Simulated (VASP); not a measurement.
# CdPtC6N6 (Fm-3m) in VASP: a series of runs

CdPtC6N6 is run at these levels: PBE; tasks: single point, relaxation of cell and atoms.

All numbers are computed with VASP 6.6.1; they aren't measurements. Logs are shortened: lines on timing, memory, paths and dates and some standing lists are left out, and cuts for length are marked.

### 1 The cell of the first run

The structure is cubic, space group Fm-3m (No. 225). The conventional cell has a = 11.049 Å, b = 11.049 Å, c = 11.049 Å, α = 90.00°, β = 90.00°, γ = 90.00°. Within 3.1 Å of Cd (site symmetry m-3m) lie 6 N at 2.35 Å. Within 2.7 Å of Pt (site symmetry m-3m) lie 6 C at 2.02 Å. Within 1.6 Å of C (site symmetry 4mm) lie 1 N at 1.16 Å. Within 1.6 Å of N (site symmetry 4mm) lie 1 C at 1.16 Å.

### 2 Single point, PBE

File INCAR:

```
SYSTEM = CdPtC6N6
  PREC = Accurate
  ENCUT = 520
  EDIFF = 1E-6
  ISMEAR = 0
  SIGMA = 0.02
  LREAL = .FALSE.
  LASPH = .TRUE.
  NELM = 100
  ALGO = Normal
  ISIF = 2
  LWAVE = .FALSE.
  LCHARG = .FALSE.
  GGA = PE
  NBANDS = 51
```

File KPOINTS:

```
regular mesh
0
G
  4 4 4
  0 0 0
```

File POSCAR:

```
CdPtC6N6
1.0
    0.0000000000      5.5244001376      5.5244001376
    5.5244001376      0.0000000000      5.5244001376
    5.5244001376      5.5244001376      0.0000000000
Cd Pt C N
1 1 6 6
Direct
    0.5000000000      0.5000000000      0.5000000000
    0.0000000000      0.0000000000      0.0000000000
    0.8173504342      0.1826495658      0.1826495658
    0.1826495658      0.8173504342      0.1826495658
    0.1826495658      0.8173504342      0.8173504342
    0.8173504342      0.1826495658      0.8173504342
    0.1826495658      0.1826495658      0.8173504342
    0.8173504342      0.8173504342      0.1826495658
    0.7124156328      0.2875843672      0.2875843672
    0.2875843672      0.7124156328      0.2875843672
    0.2875843672      0.7124156328      0.7124156328
    0.7124156328      0.2875843672      0.7124156328
    0.2875843672      0.2875843672      0.7124156328
    0.7124156328      0.7124156328      0.2875843672
```

Potentials or basis: VASP PAW PBE potentials, release 64 (Cd, Pt, C, N).

The run is started by

```bash
cat potpaw_PBE.64/Cd/POTCAR potpaw_PBE.64/Pt/POTCAR potpaw_PBE.64/C/POTCAR potpaw_PBE.64/N/POTCAR > POTCAR
mpirun -np 1 vasp_std > vasp.out
```

OUTCAR:

```text
SYSTEM = CdPtC6N6
   PREC = Accurate
   ENCUT = 520
   EDIFF = 1E-6
   ISMEAR = 0
   LREAL = .FALSE.
   LASPH = .TRUE.
   NELM = 100
   ISIF = 2
   GGA = PE

 ion  position               nearest neighbor table
   1  0.500  0.500  0.500-   9 2.35  10 2.35  11 2.35  12 2.35  13 2.35  14 2.35
   2  0.000  0.000  0.000-   3 2.02   4 2.02   5 2.02   6 2.02   7 2.02   8 2.02
   3  0.817  0.183  0.183-   9 1.16   2 2.02
   4  0.183  0.817  0.183-  10 1.16   2 2.02
   5  0.183  0.817  0.817-  11 1.16   2 2.02
   6  0.817  0.183  0.817-  12 1.16   2 2.02
   7  0.183  0.183  0.817-  13 1.16   2 2.02
   8  0.817  0.817  0.183-  14 1.16   2 2.02
   9  0.712  0.288  0.288-   3 1.16   1 2.35
  10  0.288  0.712  0.288-   4 1.16   1 2.35
  11  0.288  0.712  0.712-   5 1.16   1 2.35
  12  0.712  0.288  0.712-   6 1.16   1 2.35
  13  0.288  0.288  0.712-   7 1.16   1 2.35
  14  0.712  0.712  0.288-   8 1.16   1 2.35

  LATTYP: Found a face centered cubic cell.
 ALAT       =    11.0488002752

  Lattice vectors:

 A1 = (   0.0000000000,   5.5244001376,   5.5244001376)
 A2 = (   5.5244001376,   0.0000000000,   5.5244001376)
 A3 = (   5.5244001376,   5.5244001376,   0.0000000000)

Analysis of symmetry for initial positions (statically):
=====================================================================
 Subroutine PRICEL returns:
 Original cell was already a primitive cell.

 Routine SETGRP: Setting up the symmetry group for a
 face centered cubic supercell.

 Subroutine GETGRP returns: Found 48 space group operations
 (whereof 48 operations were pure point group operations)
 out of a pool of 48 trial point group operations.

The static configuration has the point symmetry O_h .

Analysis of symmetry for dynamics (positions and initial velocities):
=====================================================================
 Subroutine PRICEL returns:
 Original cell was already a primitive cell.

 Routine SETGRP: Setting up the symmetry group for a
 face centered cubic supercell.

 Subroutine GETGRP returns: Found 48 space group operations
 (whereof 48 operations were pure point group operations)
 out of a pool of 48 trial point group operations.

The dynamic configuration has the point symmetry O_h .

 Subroutine INISYM returns: Found 48 space group operations
 (whereof 48 operations are pure point group operations),
 and found     1 'primitive' translations

----------------------------------------------------------------------------------------

                                     Primitive cell

  volume of cell :     337.1983

  direct lattice vectors                    reciprocal lattice vectors
     0.000000000  5.524400138  5.524400138    -0.090507564  0.090507564  0.090507564
     5.524400138  0.000000000  5.524400138     0.090507564 -0.090507564  0.090507564
     5.524400138  5.524400138  0.000000000     0.090507564  0.090507564 -0.090507564

  length of vectors
     7.812681599  7.812681599  7.812681599     0.156763700  0.156763700  0.156763700

  position of ions in fractional coordinates (direct lattice)
     0.500000000  0.500000000  0.500000000
     0.000000000  0.000000000  0.000000000
     0.817350434  0.182649566  0.182649566
     0.182649566  0.817350434  0.182649566
     0.182649566  0.817350434  0.817350434
     0.817350434  0.182649566  0.817350434
     0.182649566  0.182649566  0.817350434
     0.817350434  0.817350434  0.182649566
     0.712415633  0.287584367  0.287584367
     0.287584367  0.712415633  0.287584367
     0.287584367  0.712415633  0.712415633
     0.712415633  0.287584367  0.712415633
     0.287584367  0.287584367  0.712415633
     0.712415633  0.712415633  0.287584367

  ion indices of the primitive-cell ions
   primitive index   ion index
                 1           1
                 2           2
                 3           3
                 4           4
                 5           5
                 6           6
                 7           7
                 8           8
                 9           9
                10          10
                11          11
                12          12
                13          13
                14          14

----------------------------------------------------------------------------------------

 KPOINTS: regular mesh

Automatic generation of k-mesh.
 Grid dimensions read from file:
 generate k-points for:    4    4    4

 Generating k-lattice:

  Cartesian coordinates                     Fractional coordinates (reciprocal lattice)
    -0.022626891  0.022626891  0.022626891     0.250000000  0.000000000  0.000000000
     0.022626891 -0.022626891  0.022626891     0.000000000  0.250000000  0.000000000
     0.022626891  0.022626891 -0.022626891     0.000000000  0.000000000  0.250000000

  Length of vectors
     0.039190925  0.039190925  0.039190925

  Shift w.r.t. Gamma in fractional coordinates (k-lattice)
     0.000000000  0.000000000  0.000000000

 Subroutine IBZKPT returns following result:
 ===========================================

 Found      8 irreducible k-points:

 Following reciprocal coordinates:
            Coordinates               Weight
  0.000000  0.000000  0.000000      1.000000
  0.250000  0.000000  0.000000      8.000000
  0.500000  0.000000  0.000000      4.000000
  0.250000  0.250000  0.000000      6.000000
  0.500000  0.250000  0.000000     24.000000
 -0.250000  0.250000  0.000000     12.000000
  0.500000  0.500000  0.000000      3.000000
 -0.250000  0.500000  0.250000      6.000000
   k-points           NKPTS =      8   k-points in BZ     NKDIM =      8   number of bands    NBANDS=     51
   number of dos      NEDOS =    301   number of ions     NIONS =     14
   total plane-waves  NPLWV = 216000
   dimension x,y,z NGX =    60 NGY =   60 NGZ =   60
   dimension x,y,z NGXF=   120 NGYF=  120 NGZF=  120
   ions per type =               1   1   6   6
   NGX,Y,Z   is equivalent  to a cutoff of  12.77, 12.77, 12.77 a.u.
   NGXF,Y,Z  is equivalent  to a cutoff of  25.53, 25.53, 25.53 a.u.
 SYSTEM =  CdPtC6N6
   PREC   = accura    normal or accurate (medium, high low for compatibility)
   ISTART =      0    job   : 0-new  1-cont  2-samecut
   ICHARG =      2    charge: 1-file 2-atom 10-const
   ISPIN  =      1    spin polarized calculation?
   LNONCOLLINEAR =      F non collinear calculations
   LSORBIT =      F    spin-orbit coupling
   LASPH  =      T    aspherical Exc in radial PAW
   ENCUT  =  520.0 eV  38.22 Ry    6.18 a.u.  14.53 14.53 14.53*2*pi/ulx,y,z
   NELM   =    100;   NELMIN=  2; NELMDL= -5     # of ELM steps
   EDIFF  = 0.1E-05   stopping-criterion for ELM
   LREAL  =      F    real-space projection
   EDIFFG = 0.1E-04   stopping-criterion for IOM
   NSW    =      0    number of steps for IOM
   IBRION =     -1    ionic relax: 0-MD 1-quasi-New 2-CG
   NFREE  =      0    steps in history (QN), initial steepest desc. (CG)
   ISIF   =      2    stress and relaxation
   ISYM   =      2    0-nonsym 1-usesym 2-fastsym
   POTIM  = 0.5000    time-step for ionic-motion
   TEBEG  =    0.0;   TEEND  =   0.0 temperature during run
   PSTRESS=    0.0 pullay stress
   NELECT =      76.0000    total number of electrons
   NUPDOWN=      -1.0000    fix difference up-down
   EMIN   =  10.00;   EMAX   =-10.00  energy-range for DOS
   EFERMI =   0.00;   METHOD = LEGACY
   ISMEAR =     0;   SIGMA  =   0.02  broadening in eV -4-tet -1-fermi 0-gaus
   EFERMI_NEDOS =   21; number of points for ismear=-14 and -15
   IALGO  =     38    algorithm
   IMIX   =      4    mixing-type and parameters
     AMIX     =   0.40;   BMIX     =  1.00
     AMIX_MAG =   1.60;   BMIX_MAG =  1.00
  volume/ion in A,a.u.               =      24.09       162.54
  Fermi-wavevector in a.u.,A,eV,Ry     =   0.996286  1.882708 13.504963  0.992587
  Thomas-Fermi vector in A             =   2.128365
   LORBIT       =      0    0 simple, 1 ext, 2 COOP (PROOUT), +10 PAW based schemes
   GGA     = PE    functional components
   LHFCALC =     F    Hartree Fock is set to
   AEXX    =    0.0000 exact exchange contribution
   IVDW    =     0    specifies the selected vdW correction
   LEPSILON=     F    determine dielectric tensor
   LRPA    =     F    only Hartree local field effects (RPA)
 non-spin polarized calculation
 Gauss-broadening in eV      SIGMA  =   0.02
  energy-cutoff  :      520.00
  volume of cell :      337.20
 maximum number of plane-waves:      9185
 NGX is ok and might be reduce to    60
   NGX = 29   NGY = 29   NGZ = 29

 number of electron      76.0000001 magnetization

 Free energy of the ion-electron system (eV)
  ---------------------------------------------------
  ext. energy  EPLUGINS =         0.00000000
  ---------------------------------------------------
  free energy    TOTEN  =      -107.51885110 eV

  energy without entropy =     -107.51885110  energy(sigma->0) =     -107.51885110

 E-fermi :  -4.2469     XC(G=0):  -6.3573

 val. band max:       -4.3495244968   @ k =   0.5000   0.0000   0.0000
 cond. band min:       0.9016352219   @ k =   0.5000   0.5000   0.0000
 fundamental gap:      5.2511597187
 Fermi energy:        -4.2468516051

 k-point     1 :       0.0000    0.0000    0.0000
  band No.  band energies     occupation
      1     -19.5419      2.00000
      2     -19.3920      2.00000
      3     -19.3920      2.00000
      4     -19.3920      2.00000
      5     -19.3668      2.00000
      6     -19.3668      2.00000
[... 42 lines left out ...]
     49       3.1097      0.00000
     50       3.1097      0.00000
[... 369 lines left out ...]
     49       3.1882      0.00000
     50       3.7591      0.00000
 [bands above 50 left out]

------------------------ aborting loop because EDIFF is reached ----------------------------------------

  FORCE on cell =-STRESS in cart. coord.  units (eV):
  Direction    XX          YY          ZZ          XY          YZ          ZX
  --------------------------------------------------------------------------------------
  -------------------------------------------------------------------------------------
  Total        1.0097029      1.0097029      1.0097029     -0.0000000      0.0000000      0.0000000
  in kB        4.7975424      4.7975424      4.7975424     -0.0000000      0.0000000      0.0000000
  external PRESSURE =       4.7975424 kB  Pullay stress =       0.0000000 kB

 VOLUME and BASIS-vectors are now :
 -----------------------------------------------------------------------------
  energy-cutoff  :      520.00
  volume of cell :      337.20
      direct lattice vectors                 reciprocal lattice vectors
     0.000000000  5.524400138  5.524400138    -0.090507564  0.090507564  0.090507564
     5.524400138  0.000000000  5.524400138     0.090507564 -0.090507564  0.090507564
     5.524400138  5.524400138  0.000000000     0.090507564  0.090507564 -0.090507564

 POSITION                                       TOTAL-FORCE (eV/Angst)
 -----------------------------------------------------------------------------------
      5.52440      5.52440      5.52440         0.000000     -0.000000      0.000000
      0.00000      0.00000      0.00000         0.000000     -0.000000      0.000000
      2.01806      5.52440      5.52440        -0.471702     -0.000000      0.000000
      5.52440      2.01806      5.52440         0.000000     -0.471702      0.000000
      9.03074      5.52440      5.52440         0.471702     -0.000000      0.000000
      5.52440      9.03074      5.52440         0.000000      0.471702      0.000000
      5.52440      5.52440      2.01806         0.000000     -0.000000     -0.471702
      5.52440      5.52440      9.03074         0.000000     -0.000000      0.471702
      3.17746      5.52440      5.52440         0.407016     -0.000000      0.000000
      5.52440      3.17746      5.52440         0.000000      0.407016      0.000000
      7.87134      5.52440      5.52440        -0.407016     -0.000000      0.000000
      5.52440      7.87134      5.52440         0.000000     -0.407016      0.000000
      5.52440      5.52440      3.17746         0.000000     -0.000000      0.407016
      5.52440      5.52440      7.87134         0.000000     -0.000000     -0.407016
 -----------------------------------------------------------------------------------
    total drift:                                0.000000      0.000000      0.000000

  FREE ENERGIE OF THE ION-ELECTRON SYSTEM (eV)
  ---------------------------------------------------
  free  energy   TOTEN  =      -107.5188510979 eV

  energy  without entropy=     -107.5188510979  energy(sigma->0) =     -107.51885110
```

It took 3.3 min on 1 thread of Intel Xeon Platinum 8488C (Sapphire Rapids), shared host; peak memory 0.57 GiB.

What came out:

* Free energy: -107.5189 eV
* Pressure: 0.5 GPa
* Largest force: 0.472 eV/Å
* Band gap on the k mesh: 5.25 eV (least direct gap 5.42 eV)

Forces in eV/Å, atoms in the order of the input:
```
Cd   0.000  0.000  0.000
Pt   0.000  0.000  0.000
C   -0.472  0.000  0.000
C    0.000 -0.472  0.000
C    0.472  0.000  0.000
C    0.000  0.472  0.000
C    0.000  0.000 -0.472
C    0.000  0.000  0.472
N    0.407  0.000  0.000
N    0.000  0.407  0.000
N   -0.407  0.000  0.000
N    0.000 -0.407  0.000
N    0.000  0.000  0.407
N    0.000  0.000 -0.407
```

Levels at points of the mesh, in eV from the valence-band top:
```csv
k point,band 35,band 36,band 37,band 38,band 39,band 40,band 41,band 42
"(0.00, 0.00, 0.00)",-0.56,-0.43,-0.43,-0.43,5.63,5.63,6.62,6.62
"(0.50, 0.00, 0.00)",-0.31,-0.31,0.00,0.00,5.51,5.51,6.53,6.82
"(0.50, 0.50, 0.00)",-0.51,-0.44,-0.17,-0.17,5.25,5.66,6.53,6.88
```

Caveat: spin-orbit coupling is left out, which moves the levels of the heavy elements. PBE gaps usually lie below the measured ones, often by a third to a half.

(Continued in part 2 of 2.)
